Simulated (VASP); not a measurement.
InP: single point with r2SCAN+rVV10

InP:

```
In P
1.0
     0.00000    2.94321    2.94321
     2.94321    0.00000    2.94321
     2.94321    2.94321    0.00000
In P
1 1
Direct
  0.00000 0.00000 0.00000
  0.25000 0.25000 0.25000
```

| Quantity | Value |
| --- | --- |
| Program | VASP 6.6.1 |
| Task | single point |
| Functional | r2SCAN |
| Dispersion | rVV10 |
| Potentials or basis | VASP PAW PBE potentials, release 64 (In_d, P) |
| Cutoff | 550 eV |
| k mesh | 8 × 8 × 8 |
| Occupations | gaussian, width 0.02 eV |
| Spin | no spin polarisation |

```yaml
Pressure: -0.1 GPa
Band_gap_on_the_k_mesh: 1.06 eV
```

Levels at points of the mesh, in eV from the valence-band top:
| k point | band 7 | band 8 | band 9 | band 10 | band 11 | band 12 |
| --- | --- | --- | --- | --- | --- | --- |
| (0.00, 0.00, 0.00) | 0.00 | 0.00 | 0.00 | 1.06 | 4.42 | 4.42 |
| (0.50, 0.00, 0.00) | -5.83 | -0.99 | -0.99 | 1.80 | 5.13 | 5.13 |
| (0.50, 0.50, 0.00) | -5.83 | -2.37 | -2.37 | 1.97 | 2.51 | 9.75 |

Run time: 95 s on 1 thread of Intel(R) Xeon(R) Processor (Emerald Rapids), on a shared host, peak memory 0.33 GiB.

Caveat: the PAW data sets were made with another functional, which shifts forces and pressure a little; spin-orbit coupling is left out, which moves the levels of the heavy elements.
